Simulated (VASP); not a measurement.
# C in VASP: further runs

The runs below take C through electric field gradients, with LDA.

Everything below comes from runs of VASP 6.6.1. Logs are shortened: lines on timing, memory, paths and dates and some standing lists are left out, and cuts for length are marked.

### 1 The cell of the first run

It takes space group I4_1/amd (No. 141, tetragonal). The conventional cell has a = 2.522 Å, b = 2.522 Å, c = 3.495 Å, α = 90.00°, β = 90.00°, γ = 90.00°. Within 2.0 Å of C (site symmetry -4m2) lie 4 C at 1.53 Å.

### 2 Electric field gradients, LDA (zz strain of -2 %)

Input file INCAR:

```
PREC     = Accurate       # precision mode
ENCUT    = 1000           # plane-wave cutoff, eV
EDIFF    = 1E-8           # SCF threshold, eV
ISMEAR   = -1             # smearing method
SIGMA    = 0.08           # smearing width, eV
LREAL    = False          # projectors in reciprocal space
LASPH    = True           # aspherical terms in the spheres
NELM     = 120            # most SCF steps
ALGO     = Normal         # electronic algorithm
ISIF     = 2              # what is computed and relaxed
LWAVE    = False          # write WAVECAR
LCHARG   = False          # write CHGCAR
GGA      = CA             # functional
LEFG     = True         
NBANDS   = 11             # bands
GGA_COMPAT= False
```

Input file KPOINTS:

```
regular mesh
0
Gamma
  20 20 20
```

Input file POSCAR:

```
C
1.0
    0.0000000000      1.7834000000      1.7477320000
    1.7834000000      0.0000000000      1.7477320000
    1.7834000000      1.7834000000      0.0000000000
C
2
Direct
    0.5000000000      0.5000000000      0.5000000000
    0.7500000000      0.7500000000      0.7500000000
```

Potentials or basis: VASP PAW LDA potentials, release 64 (C_h).

Launch:

```bash
cat potpaw_LDA.64/C_h/POTCAR > POTCAR
mpirun -np 1 vasp_std > vasp.out
```

OUTCAR:

```text
PREC = Accurate
   ENCUT = 1000
   EDIFF = 1E-8
   ISMEAR = -1
   LREAL = False
   LASPH = True
   NELM = 120
   ISIF = 2
   GGA = CA

 ion  position               nearest neighbor table
   1  0.500  0.500  0.500-
   2  0.750  0.750  0.750-

  LATTYP: Found a body centered tetragonal cell.
 ALAT       =     2.5221084671
 C/A-ratio  =     1.3859292911

  Lattice vectors:

 A1 = (   0.0000000000,  -1.7834000000,  -1.7477320000)
 A2 = (   0.0000000000,   1.7834000000,  -1.7477320000)
 A3 = (   1.7834000000,   0.0000000000,   1.7477320000)

Analysis of symmetry for initial positions (statically):
=====================================================================
 Subroutine PRICEL returns:
 Original cell was already a primitive cell.

 Routine SETGRP: Setting up the symmetry group for a
 body centered tetragonal supercell.

 Subroutine GETGRP returns: Found 16 space group operations
 (whereof  8 operations were pure point group operations)
 out of a pool of 16 trial point group operations.

The static configuration has the point symmetry D_2d.
 The point group associated with its full space group is D_4h.

Analysis of symmetry for dynamics (positions and initial velocities):
=====================================================================
 Subroutine PRICEL returns:
 Original cell was already a primitive cell.

 Routine SETGRP: Setting up the symmetry group for a
 body centered tetragonal supercell.

 Subroutine GETGRP returns: Found 16 space group operations
 (whereof  8 operations were pure point group operations)
 out of a pool of 16 trial point group operations.

The dynamic configuration has the point symmetry D_2d.
 The point group associated with its full space group is D_4h.

 Subroutine INISYM returns: Found 16 space group operations
 (whereof  8 operations are pure point group operations),
 and found     1 'primitive' translations

----------------------------------------------------------------------------------------

                                     Primitive cell

  volume of cell :      11.1174

  direct lattice vectors                    reciprocal lattice vectors
     0.000000000  1.783400000  1.747732000    -0.280363351  0.280363351  0.286085052
     1.783400000  0.000000000  1.747732000     0.280363351 -0.280363351  0.286085052
     1.783400000  1.783400000  0.000000000     0.280363351  0.280363351 -0.286085052

  length of vectors
     2.497014758  2.497014758  2.522108467     0.488929314  0.488929314  0.488929314

  position of ions in fractional coordinates (direct lattice)
     0.500000000  0.500000000  0.500000000
     0.750000000  0.750000000  0.750000000

  ion indices of the primitive-cell ions
   primitive index   ion index
                 1           1
                 2           2

----------------------------------------------------------------------------------------

 KPOINTS: regular mesh

Automatic generation of k-mesh.
 Grid dimensions read from file:
 generate k-points for:   20   20   20

 Generating k-lattice:

  Cartesian coordinates                     Fractional coordinates (reciprocal lattice)
    -0.014018168  0.014018168  0.014304253     0.050000000 -0.000000000  0.000000000
     0.014018168 -0.014018168  0.014304253    -0.000000000  0.050000000  0.000000000
     0.014018168  0.014018168 -0.014304253     0.000000000  0.000000000  0.050000000

  Length of vectors
     0.024446466  0.024446466  0.024446466

  Shift w.r.t. Gamma in fractional coordinates (k-lattice)
     0.000000000  0.000000000  0.000000000

 Subroutine IBZKPT returns following result:
 ===========================================

 Found    641 irreducible k-points:

 Following reciprocal coordinates:
            Coordinates               Weight
  0.000000  0.000000  0.000000      1.000000
  0.050000 -0.000000  0.000000      8.000000
  0.100000 -0.000000  0.000000      8.000000
  0.150000  0.000000  0.000000      8.000000
  0.200000 -0.000000  0.000000      8.000000
  0.250000 -0.000000  0.000000      8.000000
[... 16 lines left out ...]
 -0.400000  0.050000  0.000000      8.000000
 -0.350000  0.050000  0.000000      8.000000
 [... further k-points ...]
   k-points           NKPTS =    641   k-points in BZ     NKDIM =    641   number of bands    NBANDS=     11
   number of dos      NEDOS =    301   number of ions     NIONS =      2
   total plane-waves  NPLWV =  21952
   dimension x,y,z NGX =    28 NGY =   28 NGZ =   28
   dimension x,y,z NGXF=    56 NGYF=   56 NGZF=   56
   ions per type =               2
   NGX,Y,Z   is equivalent  to a cutoff of  18.64, 18.64, 18.46 a.u.
   NGXF,Y,Z  is equivalent  to a cutoff of  37.28, 37.28, 36.91 a.u.
 SYSTEM =  unknown system
   PREC   = accura    normal or accurate (medium, high low for compatibility)
   ISTART =      0    job   : 0-new  1-cont  2-samecut
   ICHARG =      2    charge: 1-file 2-atom 10-const
   ISPIN  =      1    spin polarized calculation?
   LNONCOLLINEAR =      F non collinear calculations
   LSORBIT =      F    spin-orbit coupling
   LASPH  =      T    aspherical Exc in radial PAW
   ENCUT  = 1000.0 eV  73.50 Ry    8.57 a.u.   6.44  6.44  6.50*2*pi/ulx,y,z
   NELM   =    120;   NELMIN=  2; NELMDL= -5     # of ELM steps
   EDIFF  = 0.1E-07   stopping-criterion for ELM
   LREAL  =      F    real-space projection
   EDIFFG = 0.1E-06   stopping-criterion for IOM
   NSW    =      0    number of steps for IOM
   IBRION =     -1    ionic relax: 0-MD 1-quasi-New 2-CG
   NFREE  =      0    steps in history (QN), initial steepest desc. (CG)
   ISIF   =      2    stress and relaxation
   ISYM   =      2    0-nonsym 1-usesym 2-fastsym
   POTIM  = 0.5000    time-step for ionic-motion
   TEBEG  =    0.0;   TEEND  =   0.0 temperature during run
   PSTRESS=    0.0 pullay stress
   NELECT =       8.0000    total number of electrons
   NUPDOWN=      -1.0000    fix difference up-down
   EMIN   =  10.00;   EMAX   =-10.00  energy-range for DOS
   EFERMI =   0.00;   METHOD = LEGACY
   ISMEAR =    -1;   SIGMA  =   0.08  broadening in eV -4-tet -1-fermi 0-gaus
   EFERMI_NEDOS =   21; number of points for ismear=-14 and -15
   IALGO  =     38    algorithm
   IMIX   =      4    mixing-type and parameters
     AMIX     =   0.40;   BMIX     =  1.00
     AMIX_MAG =   1.60;   BMIX_MAG =  1.00
  volume/ion in A,a.u.               =       5.56        37.51
  Fermi-wavevector in a.u.,A,eV,Ry     =   1.467025  2.772274 29.281927  2.152161
  Thomas-Fermi vector in A             =   2.582692
   LORBIT       =      0    0 simple, 1 ext, 2 COOP (PROOUT), +10 PAW based schemes
   GGA     = CA    functional components
   LHFCALC =     F    Hartree Fock is set to
   AEXX    =    0.0000 exact exchange contribution
   IVDW    =     0    specifies the selected vdW correction
   LEPSILON=     F    determine dielectric tensor
   LRPA    =     F    only Hartree local field effects (RPA)
 non-spin polarized calculation
  energy-cutoff  :     1000.00
  volume of cell :       11.12
 maximum number of plane-waves:       820
 NGX is ok and might be reduce to    28

 number of electron       8.0000000 magnetization

 Free energy of the ion-electron system (eV)
  ---------------------------------------------------
  ext. energy  EPLUGINS =         0.00000000
  ---------------------------------------------------
  free energy    TOTEN  =       -20.25743716 eV

  energy without entropy =      -20.25743716  energy(sigma->0) =      -20.25743716

 E-fermi :  12.7543     XC(G=0): -13.7506

 val. band max:       11.3882718918   @ k =   0.0000   0.0000   0.0000
 cond. band min:      15.0233170837   @ k =   0.3500   0.3500   0.0000
 fundamental gap:      3.6350451919
 Fermi energy:        12.7542682018

 k-point     1 :       0.0000    0.0000    0.0000
  band No.  band energies     occupation
      1     -10.4031      2.00000
      2      11.0868      2.00000
      3      11.0868      2.00000
      4      11.3883      2.00000
      5      16.6258      0.00000
      6      16.8743      0.00000
      7      16.8743      0.00000
      8      25.1939      0.00000
      9      30.4638      0.00000
     10      37.4977      0.00000
     11      38.3466      0.00000

 k-point     2 :       0.0500   -0.0000    0.0000
  band No.  band energies     occupation
      1     -10.3330      2.00000
      2      10.6652      2.00000
      3      10.9588      2.00000
      4      11.1989      2.00000
      5      16.8160      0.00000
      6      17.0362      0.00000
      7      17.1580      0.00000
      8      25.2361      0.00000
      9      30.5815      0.00000
     10      36.2365      0.00000
     11      36.9300      0.00000

 k-point     3 :       0.1000   -0.0000    0.0000
  band No.  band energies     occupation
      1     -10.1228      2.00000
      2       9.4950      2.00000
      3      10.6242      2.00000
      4      10.8497      2.00000
      5      17.2637      0.00000
      6      17.4606      0.00000
      7      17.8205      0.00000
      8      25.3611      0.00000
      9      30.8955      0.00000
     10      34.9523      0.00000
     11      35.5765      0.00000
[... 267 lines left out ...]
 k-point    23 :      -0.4000    0.0500    0.0000
  band No.  band energies     occupation
      1      -5.6798      2.00000
      2      -0.7255      2.00000
      3       8.2116      2.00000
      4       8.3426      2.00000
      5      19.5847      0.00000
      6      19.5962      0.00000
      7      20.7856      0.00000
      8      26.7192      0.00000
      9      32.4408      0.00000
     10      35.3480      0.00000
     11      35.6764      0.00000

 k-point    24 :      -0.3500    0.0500    0.0000
  band No.  band energies     occupation
      1      -6.6785      2.00000
      2       0.7622      2.00000
      3       8.3044      2.00000
      4       8.6292      2.00000
      5      19.4486      0.00000
      6      19.6272      0.00000
      7      20.6346      0.00000
      8      26.5428      0.00000
      9      32.2166      0.00000
     10      34.1173      0.00000
     11      35.4484      0.00000

 [... further k-points ...]

------------------------ aborting loop because EDIFF is reached ----------------------------------------

  FORCE on cell =-STRESS in cart. coord.  units (eV):
  Direction    XX          YY          ZZ          XY          YZ          ZX
  --------------------------------------------------------------------------------------
  -------------------------------------------------------------------------------------
  Total       -0.6608426     -0.6608426      0.6377050      0.0000000      0.0000000      0.0000000
  in kB      -95.2371136    -95.2371136     91.9026520      0.0000000      0.0000000      0.0000000
  external PRESSURE =     -32.8571917 kB  Pullay stress =       0.0000000 kB

 VOLUME and BASIS-vectors are now :
 -----------------------------------------------------------------------------
  energy-cutoff  :     1000.00
  volume of cell :       11.12
      direct lattice vectors                 reciprocal lattice vectors
     0.000000000  1.783400000  1.747732000    -0.280363351  0.280363351  0.286085052
     1.783400000  0.000000000  1.747732000     0.280363351 -0.280363351  0.286085052
     1.783400000  1.783400000  0.000000000     0.280363351  0.280363351 -0.286085052

 POSITION                                       TOTAL-FORCE (eV/Angst)
 -----------------------------------------------------------------------------------
      1.78340      1.78340      1.74773        -0.000000     -0.000000     -0.000000
      2.67510      2.67510      2.62160         0.000000      0.000000      0.000000
 -----------------------------------------------------------------------------------
    total drift:                                0.000000      0.000000     -0.000000

  FREE ENERGIE OF THE ION-ELECTRON SYSTEM (eV)
  ---------------------------------------------------
  free  energy   TOTEN  =       -20.2574371646 eV

  energy  without entropy=      -20.2574371646  energy(sigma->0) =      -20.25743716

 Electric field gradients (V/A^2)
---------------------------------------------------------------------
 ion       V_xx      V_yy      V_zz      V_xy      V_xz      V_yz
---------------------------------------------------------------------
   1       0.381     0.381    -0.762     0.000     0.000     0.000
   2       0.381     0.381    -0.762     0.000     0.000     0.000
---------------------------------------------------------------------

 Electric field gradients after diagonalization (V/A^2)
 (convention: |V_zz| > |V_xx| > |V_yy|)
----------------------------------------------------------------------
 ion       V_xx      V_yy      V_zz     asymmetry (V_yy - V_xx)/ V_zz
----------------------------------------------------------------------
   1       0.381     0.381    -0.762       0.000
   2       0.381     0.381    -0.762       0.000
----------------------------------------------------------------------

           NMR quadrupolar parameters

 Cq : quadrupolar parameter    Cq=e*Q*V_zz/h
 eta: asymmetry parameters     (V_yy - V_xx)/ V_zz
 Q  : nuclear electric quadrupole moment in mb (millibarn)
----------------------------------------------------------------------
 ion       Cq(MHz)       eta       Q (mb)
----------------------------------------------------------------------
   1      -0.002       0.000       1.000
   2      -0.002       0.000       1.000
----------------------------------------------------------------------
```

Wall time 1.9 min (1 thread of Intel Xeon Platinum 8488C (Sapphire Rapids), shared host); peak memory 0.26 GiB.

Results:

- Free energy: -20.2574 eV
- Pressure: -3.3 GPa
- Band gap on the k mesh: 3.63 eV (least direct gap 5.24 eV)
- Largest electric field gradient by atom: C -0.8 V/Å²

Electric field gradients, principal values (V/Å²):
```
atom  least  middle  greatest (by size)
 1 C  0.381   0.381              -0.762
 2 C  0.381   0.381              -0.762
```

Caveat: the cell differs from its parent crystal (zz strain of -2 %); the stress differs along the axes, from -10 to 9 GPa; without QUAD_EFG the Cq values of the log hold for a quadrupole moment of 1 mb, not for the nuclei. A k mesh can miss the band edges.

(Continued in part 2 of 3.)
